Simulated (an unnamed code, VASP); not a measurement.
## One calculation of CaO, two programs

```
Ca O
1.0
    -1.63359    1.63359    8.33970
     1.63359   -1.63359    8.33970
     1.63359    1.63359   -8.33970
Ca O
2 2
Direct
  0.67960 0.67960 0.00000
  0.32040 0.32040 0.00000
  0.81819 0.81819 0.00000
  0.18181 0.18181 0.00000
```

Alike in both runs: task single point; functional PBE; k mesh 11 × 11 × 11; occupations fermi-dirac, width 0.05 eV; no spin polarisation.

|  | VASP | unnamed code |
| --- | --- | --- |
| version | VASP 6.6.1 | unnamed code |
| potentials or method | VASP PAW PBE potentials, release 64 (Ca_sv, O) | unnamed-code PAW |
| plane-wave cutoff (eV) | 520 | 420 |
| valence electrons in the cell | 32 | 32 |

The unnamed code gave:

* gap on the k mesh at the Fermi level (eV): 2.09
* least direct gap on the mesh (eV): 2.09
* pressure (GPa): 3.7
* traceless stress, the component that is largest in VASP (GPa): -1.61
* rms of the force components (eV/Å): 0.147

Question: Estimate VASP's values.

Answer: gap on the k mesh at the Fermi level (eV): 2.08; least direct gap on the mesh (eV): 2.08; pressure (GPa): 4.1; traceless stress, the component that is largest in VASP (GPa): -1.85; rms of the force components (eV/Å): 0.169.

Atom by atom the forces differ by 0.022 eV/Å (rms over components).

Noted on the unnamed code's run: odd divisions of the mesh miss points on the zone boundary, where band edges often lie, so the gap on the mesh can be too wide.

Cost of the runs:

|  | VASP | unnamed code |
| --- | --- | --- |
| wall time | not given | 15 s |
| run on | 1 core | 2 threads |
| processor | Intel Xeon 6975P-C (Granite Rapids) | Intel Xeon at 2.5 GHz (Skylake/Cascade Lake) |
| launch command | `mpirun -np 1 vasp_std > vasp.out` | `dft run input.yaml --threads 2 --pin off --max-ram 5120MiB --backend cpu --events-out ev --progress --plain --runs-dir out` |

Each time is that of a single run on a shared host, so it is rough. A run may also have computed things that aren't shown. The unnamed code was a development build.
